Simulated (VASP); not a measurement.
Set up this calculation in VASP 6.6.1, as the native input.

| Item | Value |
| --- | --- |
| Task | single point |
| Functional | r2SCAN |
| Potentials or basis | VASP PAW PBE potentials, release 64 (Ta_sv_GW, As_d) |
| Cutoff | 560 eV |
| k mesh | 8 × 8 × 8 |
| Occupations | fermi-dirac, width 0.02 eV |
| Spin | no spin polarisation |
| Dipole correction | no |
| Further INCAR settings | ALGO = Normal; EDIFF = 1e-06; NBANDS = 36 |

The system is TaAs.

```
CELL_PARAMETERS angstrom
-1.75399 1.75399 5.97795
1.75399 -1.75399 5.97795
1.75399 1.75399 -5.97795
ATOMIC_POSITIONS crystal
Ta 0.50001 0.00001 0.50000
Ta 0.75001 0.75001 0.00000
As 0.08259 0.58259 0.50000
As 0.33259 0.33259 0.00000
```

These files were run (other wordings do the same):

POSCAR

```
TaAs
1.0
   -1.7539896010      1.7539896010      5.9779540151
    1.7539896010     -1.7539896010      5.9779540151
    1.7539896010      1.7539896010     -5.9779540151
Ta As
2 2
Direct
    0.5000125150      1.0000125150      0.5000000000
    0.7500125150      0.7500125150      0.0000000000
    0.0825869050      0.5825869050      0.5000000000
    0.3325869050      0.3325869050      0.0000000000
```

INCAR.step1

```
PREC = Accurate ; ENCUT = 560
ISMEAR = -1 ; SIGMA = 0.02
LREAL = F ; LASPH = T
NELM = 120 ; NBANDS = 36
GGA = PE ; ALGO = Normal
EDIFF = 1E-5 ; LWAVE = T
LCHARG = F ; GGA_COMPAT = F
```

INCAR.step2

```
PREC = Accurate ; ENCUT = 560
EDIFF = 1E-6 ; ISMEAR = -1
SIGMA = 0.02 ; LREAL = F
LASPH = T ; NELM = 120
ALGO = Normal ; ISIF = 2
LWAVE = F ; LCHARG = T
METAGGA = R2SCAN ; LMIXTAU = T
LELF = T ; LVHAR = T
NBANDS = 36 ; ISTART = 1
GGA_COMPAT = F
```

KPOINTS

```
regular mesh
0
Gamma
  8 8 8
```

Potentials or basis: VASP PAW PBE potentials, release 64 (Ta_sv_GW, As_d).

Command:

```bash
$ cat potpaw_PBE.64/Ta_sv_GW/POTCAR potpaw_PBE.64/As_d/POTCAR > POTCAR
$ cp INCAR.step1 INCAR
$ mpirun -np 1 vasp_std > vasp.out
$ cp INCAR.step2 INCAR
$ mpirun -np 1 vasp_std > vasp.out
```

It gave:

The pressure is -10.1 GPa and the largest force is 0.030 eV/Å. The band gap on the k mesh is zero (bands 28 and 29 overlap by 0.05 eV).

Caveat: the cell stands under tension; the PAW data sets were made with another functional, which shifts forces and pressure a little; spin-orbit coupling is left out, which moves the levels of the heavy elements.

Run time: 18 min on 1 thread of Intel(R) Xeon(R) 6975P-C (Granite Rapids), on a shared host, peak memory 0.49 GiB.
